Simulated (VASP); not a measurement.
# Rb2Zn (P6/mmm) in VASP: further runs

Runs on Rb2Zn. Level: PBE. Tasks: single point, relaxation of cell and atoms.

Program: VASP 6.6.1. These are calculated values, not measurements. Logs are shortened: lines on timing, memory, paths and dates and some standing lists are left out, and cuts for length are marked.

### Step 1. The cell of the first run

It takes space group P6/mmm (No. 191, hexagonal). The conventional cell has a = 5.267 Å, b = 5.267 Å, c = 3.705 Å, α = 90.00°, β = 90.00°, γ = 120.00°. Within 4.0 Å of Rb (site symmetry -6m2) lie 5 Rb at 3.04 to 3.70 Å and 6 Zn at 3.56 Å. Zn (site symmetry 6/mmm) has 12 Rb at 3.56 Å and 2 Zn at 3.70 Å within 4.7 Å.

### Step 2. Single point, PBE

Contents of INCAR:

```
PREC = Accurate
ENCUT = 500
EDIFF = 1E-6
ISMEAR = 0
SIGMA = 0.1
LREAL = False
LASPH = True
NELM = 120
ALGO = Normal
ISIF = 2
LWAVE = False
LCHARG = True
GGA = PE
LELF = True
LVHAR = True
NBANDS = 22
GGA_COMPAT = False
```

Contents of KPOINTS:

```
regular mesh
0
Gamma
  6 6 6
```

Contents of POSCAR:

```
Rb2Zn
1.0
    5.2671402334      0.0000000000      0.0000000000
   -2.6335701167      4.5614772474      0.0000000000
    0.0000000000      0.0000000000      3.7047178784
Rb Zn
2 1
Direct
    0.3333333333      0.6666666667      0.5000000000
    0.6666666667      0.3333333333      0.5000000000
    0.0000000000      0.0000000000      0.0000000000
```

Potentials or basis: VASP PAW PBE potentials, release 64 (Rb_sv, Zn).

Command:

```bash
cat potpaw_PBE.64/Rb_sv/POTCAR potpaw_PBE.64/Zn/POTCAR > POTCAR
mpirun -np 1 vasp_std > vasp.out
```

OUTCAR:

```text
PREC = Accurate
   ENCUT = 500
   EDIFF = 1E-6
   ISMEAR = 0
   LREAL = False
   LASPH = True
   NELM = 120
   ISIF = 2
   GGA = PE

 ion  position               nearest neighbor table
   1  0.333  0.667  0.500-   2 3.04   2 3.04   2 3.04   3 3.56   3 3.56   3 3.56   3 3.56   3 3.56
                             3 3.56   2 4.79   2 4.79   2 4.79   2 4.79   2 4.79   2 4.79
   2  0.667  0.333  0.500-   1 3.04   1 3.04   1 3.04   3 3.56   3 3.56   3 3.56   3 3.56   3 3.56
                             3 3.56   1 4.79   1 4.79   1 4.79   1 4.79   1 4.79   1 4.79
   3  0.000  0.000  0.000-   1 3.56   2 3.56   1 3.56   2 3.56   1 3.56   1 3.56   2 3.56   2 3.56
                             2 3.56   2 3.56   1 3.56   1 3.56

  LATTYP: Found a hexagonal cell.
 ALAT       =     5.2671402334
 C/A-ratio  =     0.7033642004

  Lattice vectors:

 A1 = (   5.2671402334,   0.0000000000,   0.0000000000)
 A2 = (  -2.6335701167,   4.5614772474,   0.0000000000)
 A3 = (   0.0000000000,   0.0000000000,   3.7047178784)

Analysis of symmetry for initial positions (statically):
=====================================================================
 Subroutine PRICEL returns:
 Original cell was already a primitive cell.

 Routine SETGRP: Setting up the symmetry group for a
 hexagonal supercell.

 Subroutine GETGRP returns: Found 24 space group operations
 (whereof 24 operations were pure point group operations)
 out of a pool of 24 trial point group operations.

The static configuration has the point symmetry D_6h.

Analysis of symmetry for dynamics (positions and initial velocities):
=====================================================================
 Subroutine PRICEL returns:
 Original cell was already a primitive cell.

 Routine SETGRP: Setting up the symmetry group for a
 hexagonal supercell.

 Subroutine GETGRP returns: Found 24 space group operations
 (whereof 24 operations were pure point group operations)
 out of a pool of 24 trial point group operations.

The dynamic configuration has the point symmetry D_6h.

 Subroutine INISYM returns: Found 24 space group operations
 (whereof 24 operations are pure point group operations),
 and found     1 'primitive' translations

----------------------------------------------------------------------------------------

                                     Primitive cell

  volume of cell :      89.0093

  direct lattice vectors                    reciprocal lattice vectors
     5.267140233  0.000000000  0.000000000     0.189856346  0.109613613  0.000000000
    -2.633570117  4.561477247  0.000000000     0.000000000  0.219227225  0.000000000
     0.000000000  0.000000000  3.704717878     0.000000000  0.000000000  0.269926087

  length of vectors
     5.267140233  5.267140233  3.704717878     0.219227225  0.219227225  0.269926087

  position of ions in fractional coordinates (direct lattice)
     0.333333333  0.666666667  0.500000000
     0.666666667  0.333333333  0.500000000
     0.000000000  0.000000000  0.000000000

  ion indices of the primitive-cell ions
   primitive index   ion index
                 1           1
                 2           2
                 3           3

----------------------------------------------------------------------------------------

 KPOINTS: regular mesh

Automatic generation of k-mesh.
 Grid dimensions read from file:
 generate k-points for:    6    6    6

 Generating k-lattice:

  Cartesian coordinates                     Fractional coordinates (reciprocal lattice)
     0.031642724  0.018268935  0.000000000     0.166666667  0.000000000  0.000000000
     0.000000000  0.036537871  0.000000000     0.000000000  0.166666667  0.000000000
     0.000000000  0.000000000  0.044987681     0.000000000  0.000000000  0.166666667

  Length of vectors
     0.036537871  0.036537871  0.044987681

  Shift w.r.t. Gamma in fractional coordinates (k-lattice)
     0.000000000  0.000000000  0.000000000

 Subroutine IBZKPT returns following result:
 ===========================================

 Found     28 irreducible k-points:

 Following reciprocal coordinates:
            Coordinates               Weight
  0.000000  0.000000  0.000000      1.000000
  0.166667  0.000000  0.000000      6.000000
  0.333333  0.000000  0.000000      6.000000
  0.500000  0.000000  0.000000      3.000000
  0.166667  0.166667  0.000000      6.000000
  0.333333  0.166667  0.000000     12.000000
[... 16 lines left out ...]
  0.166667  0.000000  0.500000      6.000000
  0.333333  0.000000  0.500000      6.000000
 [... further k-points ...]
   k-points           NKPTS =     28   k-points in BZ     NKDIM =     28   number of bands    NBANDS=     22
   number of dos      NEDOS =    301   number of ions     NIONS =      3
   total plane-waves  NPLWV =  44800
   dimension x,y,z NGX =    40 NGY =   40 NGZ =   28
   dimension x,y,z NGXF=    80 NGYF=   80 NGZF=   56
   ions per type =               2   1
   NGX,Y,Z   is equivalent  to a cutoff of  12.63, 12.63, 12.56 a.u.
   NGXF,Y,Z  is equivalent  to a cutoff of  25.25, 25.25, 25.13 a.u.
 SYSTEM =  unknown system
   PREC   = accura    normal or accurate (medium, high low for compatibility)
   ISTART =      0    job   : 0-new  1-cont  2-samecut
   ICHARG =      2    charge: 1-file 2-atom 10-const
   ISPIN  =      1    spin polarized calculation?
   LNONCOLLINEAR =      F non collinear calculations
   LSORBIT =      F    spin-orbit coupling
   LASPH  =      T    aspherical Exc in radial PAW
   ENCUT  =  500.0 eV  36.75 Ry    6.06 a.u.   9.60  9.60  6.75*2*pi/ulx,y,z
   NELM   =    120;   NELMIN=  2; NELMDL= -5     # of ELM steps
   EDIFF  = 0.1E-05   stopping-criterion for ELM
   LREAL  =      F    real-space projection
   EDIFFG = 0.1E-04   stopping-criterion for IOM
   NSW    =      0    number of steps for IOM
   IBRION =     -1    ionic relax: 0-MD 1-quasi-New 2-CG
   NFREE  =      0    steps in history (QN), initial steepest desc. (CG)
   ISIF   =      2    stress and relaxation
   ISYM   =      2    0-nonsym 1-usesym 2-fastsym
   POTIM  = 0.5000    time-step for ionic-motion
   TEBEG  =    0.0;   TEEND  =   0.0 temperature during run
   PSTRESS=    0.0 pullay stress
   NELECT =      30.0000    total number of electrons
   NUPDOWN=      -1.0000    fix difference up-down
   EMIN   =  10.00;   EMAX   =-10.00  energy-range for DOS
   EFERMI =   0.00;   METHOD = LEGACY
   ISMEAR =     0;   SIGMA  =   0.10  broadening in eV -4-tet -1-fermi 0-gaus
   EFERMI_NEDOS =   21; number of points for ismear=-14 and -15
   IALGO  =     38    algorithm
   IMIX   =      4    mixing-type and parameters
     AMIX     =   0.40;   BMIX     =  1.00
     AMIX_MAG =   1.60;   BMIX_MAG =  1.00
  volume/ion in A,a.u.               =      29.67       200.22
  Fermi-wavevector in a.u.,A,eV,Ry     =   1.139296  2.152958 17.660313  1.297996
  Thomas-Fermi vector in A             =   2.276000
   LORBIT       =      0    0 simple, 1 ext, 2 COOP (PROOUT), +10 PAW based schemes
   GGA     = PE    functional components
   LHFCALC =     F    Hartree Fock is set to
   AEXX    =    0.0000 exact exchange contribution
   IVDW    =     0    specifies the selected vdW correction
   LEPSILON=     F    determine dielectric tensor
   LRPA    =     F    only Hartree local field effects (RPA)
 non-spin polarized calculation
 Gauss-broadening in eV      SIGMA  =   0.10
  energy-cutoff  :      500.00
  volume of cell :       89.01
 maximum number of plane-waves:      2305
 NGX is ok and might be reduce to    40

 number of electron      29.9999997 magnetization

 Free energy of the ion-electron system (eV)
  ---------------------------------------------------
  ext. energy  EPLUGINS =         0.00000000
  ---------------------------------------------------
  free energy    TOTEN  =        -0.83752414 eV

  energy without entropy =       -0.81361090  energy(sigma->0) =       -0.82556752

 E-fermi :   2.8239     XC(G=0):  -8.8460

 val. band max:        2.7853873364   @ k =   0.3333   0.0000   0.3333
 cond. band min:       2.8479190622   @ k =   0.1667   0.0000   0.1667
 fundamental gap:      0.0625317258
 Fermi energy:         2.8238790726

 k-point     1 :       0.0000    0.0000    0.0000
  band No.  band energies     occupation
      1     -26.3902      2.00000
      2     -25.7487      2.00000
      3     -11.2061      2.00000
      4     -11.2061      2.00000
      5     -10.0540      2.00000
      6      -9.4843      2.00000
[... 14 lines left out ...]
     21       7.6597      0.00000
     22       8.1056      0.00000

 k-point     2 :       0.1667    0.0000    0.0000
  band No.  band energies     occupation
      1     -26.3547      2.00000
      2     -25.7893      2.00000
      3     -11.2608      2.00000
      4     -11.1373      2.00000
      5     -10.0209      2.00000
      6      -9.5727      2.00000
[... 14 lines left out ...]
     21       7.7108      0.00000
     22       7.9319      0.00000

 k-point     3 :       0.3333    0.0000    0.0000
  band No.  band energies     occupation
      1     -26.2619      2.00000
      2     -25.8923      2.00000
      3     -11.3585      2.00000
      4     -10.9919      2.00000
      5      -9.9346      2.00000
      6      -9.7419      2.00000
[... 14 lines left out ...]
     21       7.3307      0.00000
     22       7.6650      0.00000

 k-point     4 :       0.5000    0.0000    0.0000
  band No.  band energies     occupation
      1     -26.1861      2.00000
      2     -25.9731      2.00000
      3     -11.4028      2.00000
      4     -10.9142      2.00000
      5      -9.8645      2.00000
      6      -9.8244      2.00000
[... 14 lines left out ...]
     21       6.6874      0.00000
     22       7.5557      0.00000

 k-point     5 :       0.1667    0.1667    0.0000
  band No.  band energies     occupation
      1     -26.2893      2.00000
      2     -25.8624      2.00000
      3     -11.3669      2.00000
      4     -10.9812      2.00000
      5      -9.9600      2.00000
      6      -9.7416      2.00000
[... 14 lines left out ...]
     21       7.6717      0.00000
     22       8.1926      0.00000

 k-point     6 :       0.3333    0.1667    0.0000
  band No.  band energies     occupation
      1     -26.1862      2.00000
      2     -25.9730      2.00000
      3     -11.4724      2.00000
      4     -10.7603      2.00000
      5      -9.9627      2.00000
      6      -9.8642      2.00000
[... 14 lines left out ...]
     21       7.1893      0.00000
     22       7.9734      0.00000

 k-point     7 :       0.3333    0.3333    0.0000
  band No.  band energies     occupation
      1     -26.0809      2.00000
      2     -26.0809      2.00000
      3     -11.5456      2.00000
      4     -10.3570      2.00000
      5     -10.3570      2.00000
      6      -9.7661      2.00000
[... 324 lines left out ...]
      6     -10.2287      2.00000
[... 14 lines left out ...]
     21       7.4406      0.00000
     22       8.5686      0.00000

 k-point    21 :       0.3333    0.3333    0.3333
  band No.  band energies     occupation
      1     -26.0332      2.00000
      2     -26.0332      2.00000
      3     -11.4209      2.00000
      4     -10.3748      2.00000
      5     -10.3748      2.00000
      6     -10.2617      2.00000
[... 14 lines left out ...]
     21       7.7250      0.00000
     22       7.9505      0.00000

 k-point    22 :       0.0000    0.0000    0.5000
  band No.  band energies     occupation
      1     -26.3202      2.00000
      2     -25.6916      2.00000
      3     -11.0792      2.00000
      4     -11.0792      2.00000
      5     -10.9689      2.00000
      6     -10.1073      2.00000
[... 14 lines left out ...]
     21       6.6346      0.00000
     22       8.6388      0.00000

 k-point    23 :       0.1667    0.0000    0.5000
  band No.  band energies     occupation
      1     -26.2854      2.00000
      2     -25.7314      2.00000
      3     -11.1312      2.00000
      4     -11.0093      2.00000
      5     -10.9182      2.00000
      6     -10.1611      2.00000
[... 14 lines left out ...]
     21       6.5531      0.00000
     22       8.5605      0.00000

 k-point    24 :       0.3333    0.0000    0.5000
  band No.  band energies     occupation
      1     -26.1945      2.00000
      2     -25.8322      2.00000
      3     -11.2246      2.00000
      4     -10.8498      2.00000
      5     -10.7870      2.00000
      6     -10.2976      2.00000
[... 14 lines left out ...]
     21       7.3074      0.00000
     22       8.1475      0.00000

 [... further k-points ...]

------------------------ aborting loop because EDIFF is reached ----------------------------------------

  FORCE on cell =-STRESS in cart. coord.  units (eV):
  Direction    XX          YY          ZZ          XY          YZ          ZX
  --------------------------------------------------------------------------------------
  -------------------------------------------------------------------------------------
  Total        5.7386063      5.7386063      2.8179293      0.0000000     -0.0000000      0.0000000
  in kB      103.2955186    103.2955186     50.7230236      0.0000000     -0.0000000      0.0000000
  external PRESSURE =      85.7713536 kB  Pullay stress =       0.0000000 kB

 VOLUME and BASIS-vectors are now :
 -----------------------------------------------------------------------------
  energy-cutoff  :      500.00
  volume of cell :       89.01
      direct lattice vectors                 reciprocal lattice vectors
     5.267140233  0.000000000  0.000000000     0.189856346  0.109613613  0.000000000
    -2.633570117  4.561477247  0.000000000     0.000000000  0.219227225  0.000000000
     0.000000000  0.000000000  3.704717878     0.000000000  0.000000000  0.269926087

 POSITION                                       TOTAL-FORCE (eV/Angst)
 -----------------------------------------------------------------------------------
     -0.00000      3.04098      1.85236         0.000000      0.000000      0.000000
      2.63357      1.52049      1.85236        -0.000000     -0.000000      0.000000
      0.00000      0.00000      0.00000         0.000000      0.000000      0.000000
 -----------------------------------------------------------------------------------
    total drift:                                0.000000     -0.000000      0.000000

  FREE ENERGIE OF THE ION-ELECTRON SYSTEM (eV)
  ---------------------------------------------------
  free  energy   TOTEN  =        -0.8375241378 eV

  energy  without entropy=       -0.8136108977  energy(sigma->0) =       -0.82556752
```

It took 54 s on 1 thread of Intel Xeon 8481C, shared host; peak memory 0.22 GiB.

Results:

```
Free energy            : -0.8375 eV
Pressure               : 8.6 GPa
Band gap on the k mesh : zero (bands 15 and 16 overlap by 1.46 eV)
```

Levels at points of the mesh, in eV from the Fermi level:
```csv
k point,band 13,band 14,band 15,band 16,band 17,band 18
"(0.00, 0.00, 0.00)",-7.29,-5.32,0.63,0.63,1.08,3.58
"(0.50, 0.00, 0.00)",-7.28,-4.33,-1.44,0.80,1.26,3.27
"(0.00, 0.00, 0.50)",-7.23,-2.85,-1.41,1.41,1.41,1.46
"(0.50, 0.00, 0.50)",-7.24,-3.37,-0.56,-0.40,0.61,3.24
```

Caveat: the stress differs along the axes, from 5 to 10 GPa.

### Step 3. Single point, PBE

This run uses another cell than the first one, of 53.52 Å³/atom.

INCAR is that of step 2.

KPOINTS is that of step 2.

Contents of POSCAR:

```
Rb2Zn
1.0
    6.6542525694      0.0000000000      0.0000000000
   -3.3271262847      5.7627517683      0.0000000000
    0.0000000000      0.0000000000      4.1868345015
Rb Zn
2 1
Direct
    0.3333333333      0.6666666667      0.5000000000
    0.6666666667      0.3333333333      0.5000000000
    0.0000000000      0.0000000000      0.0000000000
```

Potentials or basis: VASP PAW PBE potentials, release 64 (Rb_sv, Zn).

Command:

```bash
cat potpaw_PBE.64/Rb_sv/POTCAR potpaw_PBE.64/Zn/POTCAR > POTCAR
mpirun -np 1 vasp_std > vasp.out
```

It took 2.3 min on 1 thread of Intel Xeon 8481C, shared host; peak memory 0.3 GiB.

The run converged. Its results:

```
Free energy            : -2.1077 eV
Pressure               : 0.1 GPa
Band gap on the k mesh : zero (bands 15 and 16 overlap by 1.45 eV)
```

Levels at points of the mesh, in eV from the Fermi level:
| k point | band 11 | band 12 | band 13 | band 14 | band 15 | band 16 | band 17 | band 18 | band 19 | band 20 |
| --- | --- | --- | --- | --- | --- | --- | --- | --- | --- | --- |
| (0.00, 0.00, 0.00) | -7.02 | -7.01 | -7.01 | -4.15 | 0.26 | 0.46 | 0.46 | 2.27 | 2.46 | 2.46 |
| (0.50, 0.00, 0.00) | -7.02 | -7.01 | -7.01 | -3.75 | -1.34 | 0.52 | 0.53 | 2.72 | 2.81 | 3.22 |
| (0.00, 0.00, 0.50) | -7.02 | -7.02 | -7.00 | -2.81 | -0.73 | 1.55 | 1.55 | 1.69 | 1.69 | 2.61 |
| (0.50, 0.00, 0.50) | -7.02 | -7.02 | -7.00 | -2.80 | 0.03 | 0.47 | 0.54 | 1.53 | 2.21 | 2.76 |

### Step 4. Relaxation of cell and atoms, PBE

Contents of INCAR:

```
PREC = Accurate
ENCUT = 500
EDIFF = 1E-7
ISMEAR = 0
SIGMA = 0.1
LREAL = False
LASPH = True
NELM = 120
ALGO = Normal
ISIF = 3
LWAVE = False
LCHARG = False
GGA = PE
IBRION = 2
NSW = 90
EDIFFG = -0.04
GGA_COMPAT = False
NELMIN = 4
```

Contents of KPOINTS:

```
Automatic mesh
0
Gamma
  6 6 6
```

Contents of POSCAR:

```
Rb2Zn
1.0
    5.2671402334      0.0000000000      0.0000000000
   -2.6335701167      4.5614772474      0.0000000000
    0.0000000000      0.0000000000      3.7047178784
Rb Zn
2 1
Direct
    0.3333333333      0.6666666667      0.5000000000
    0.6666666667      0.3333333333      0.5000000000
    0.0000000000      0.0000000000      0.0000000000
```

Command:

```bash
cat potpaw_PBE.64/Rb_sv/POTCAR potpaw_PBE.64/Zn/POTCAR > POTCAR
mpirun -np 1 vasp_std > vasp.out
```

Run time: 3.4 min. Hardware: 1 thread of Intel Xeon 8481C, shared host; peak memory 0.23 GiB.

Results (log left out):

* Free energy: -2.0799 eV
* Relaxed volume: 53.20 Å³/atom
* Relaxed cell: a = 6.641 Å, b = 6.641 Å, c = 4.179 Å, α = 90.00°, β = 90.00°, γ = 120.00°
* Space group after relaxing (to 0.1 Å): P6/mmm (No. 191)
* Energy gained by relaxing: 414.1 meV/atom
* Ionic steps: 5
* Pressure after relaxing: 0.0 GPa
* Band gap on the k mesh: zero (bands 15 and 16 overlap by 1.46 eV)

The path:
| step | energy change (eV) | largest force (eV/Å) | pressure (GPa) | volume (Å³) |
| --- | --- | --- | --- | --- |
| 1 | 0.0000 | 0.0000 | 8.57 | 89.01 |
| 2 | -0.8436 | 0.0000 | 3.50 | 110.99 |
| 3 | -1.1818 | 0.0000 | 0.87 | 136.61 |
| 4 | -1.2299 | 0.0000 | 0.32 | 149.20 |
| 5 | -1.2424 | 0.0000 | 0.05 | 159.61 |

Final structure:
```yaml
crystal:
  lattice:
    - [6.64098, 0.00000, 0.00000]
    - [-3.32049, 5.75126, 0.00000]
    - [0.00000, 0.00000, 4.17897]
  atoms:
    - { symbol: Rb, position: [0.33333, 0.66667, 0.50000] }
    - { symbol: Rb, position: [0.66667, 0.33333, 0.50000] }
    - { symbol: Zn, position: [0.00000, 0.00000, 0.00000] }
```

Levels at points of the mesh, in eV from the Fermi level:
| k point | band 12 | band 13 | band 14 | band 15 | band 16 | band 17 | band 18 | band 19 |
| --- | --- | --- | --- | --- | --- | --- | --- | --- |
| (0.00, 0.00, 0.00) | -6.99 | -6.99 | -4.16 | 0.27 | 0.46 | 0.46 | 2.28 | 2.47 |
| (0.50, 0.00, 0.00) | -6.99 | -6.99 | -3.76 | -1.34 | 0.52 | 0.54 | 2.73 | 2.81 |
| (0.00, 0.00, 0.50) | -7.00 | -6.98 | -2.81 | -0.73 | 1.55 | 1.55 | 1.69 | 1.69 |
| (0.50, 0.00, 0.50) | -7.00 | -6.98 | -2.80 | 0.02 | 0.47 | 0.53 | 1.54 | 2.22 |

Caveat: the volume moved by over 15 % at a fixed basis, so the end points are rough.

### Step 5. Overview

| task | cell | gap on the mesh (eV) | pressure (GPa) |
| --- | --- | --- | --- |
| single point | a = 5.267, b = 5.267, c = 3.705 Å, angles 90.0, 90.0, 120.0°, 3 atoms | none | 8.6 |
| single point | a = 6.654, b = 6.654, c = 4.187 Å, angles 90.0, 90.0, 120.0°, 3 atoms | none | 0.1 |
| relaxation of cell and atoms | relaxed from a = 5.267, b = 5.267, c = 3.705 Å, angles 90.0, 90.0, 120.0°, 3 atoms | none | 0.0 |

Alike in all rows: level PBE; potentials or basis VASP PAW PBE potentials, release 64 (Rb_sv, Zn); no spin polarisation; k mesh 6 × 6 × 6; cutoff (eV) 500; smearing gaussian 0.1 eV.

Caveats: the stress differs along the axes, from 5 to 10 GPa (at least some runs); the volume moved by over 15 % at a fixed basis, so the end points are rough (at least some runs).

Total energies depend on the potentials used, so only differences within one code and one set of settings carry meaning.

The gap in the log of VASP goes by the Fermi energy; the results here count the filled bands.